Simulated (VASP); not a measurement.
Crystal: Fe3Ge.

```xyz
4
Lattice="3.6605 0.0000 0.0000 0.0000 3.6605 0.0000 0.0000 0.0000 3.6605" Properties=species:S:1:pos:R:3 pbc="T T T"
Fe    0.0000    1.8302    1.8302
Fe    1.8302    1.8302    0.0000
Fe    1.8302    0.0000    1.8302
Ge    0.0000    0.0000    0.0000
```

```yaml
Program: VASP 6.6.1
Task: relaxation of cell and atoms
Functional: LDA
Potentials_or_basis: VASP PAW LDA potentials, release 64 (Fe, Ge_d)
Cutoff: 600 eV
k_mesh: 6 × 6 × 6
Occupations: methfessel-paxton, width 0.1 eV
Spin: collinear spin, ferromagnetic start
Starting_moments: "[3.5, 3.5, 3.5, 0.0] μB"
```

At the start: pressure -18.5 GPa; volume 12.26 Å³/atom.

Task: How do energy, volume and symmetry change on relaxing?

Result: Over 4 steps the energy falls by 74.9 meV/atom and the volume is 11.08 Å³/atom (-9.6 %); space group Pm-3m (No. 221, to 0.1 Å) before and after; moment 5.86 μB per cell.

The path:
```
step  energy change (eV)  largest force (eV/Å)  pressure (GPa)  volume (Å³)
   1              0.0000                0.0000          -18.51        49.05
   2              0.0405                0.0000           26.99        39.66
   3             -0.2996                0.0000            0.45        44.22
   4             -0.2997                0.0000           -0.11        44.32
```

Final structure:
```xyz
4
Lattice="3.5389 0.0000 0.0000 0.0000 3.5389 0.0000 0.0000 0.0000 3.5389" Properties=species:S:1:pos:R:3 pbc="T T T"
Fe    0.0000    1.7695    1.7695
Fe    1.7695    1.7695    0.0000
Fe    1.7695    0.0000    1.7695
Ge    0.0000    0.0000    0.0000
```

Cost: the LDA cell relaxation behind this (4 atoms in its input) took 93 s of wall time on one MPI rank of AMD EPYC 9R45 (Zen 5). Command: `mpirun -np 1 vasp_std > vasp.out`. The host was shared, so the time is rough.
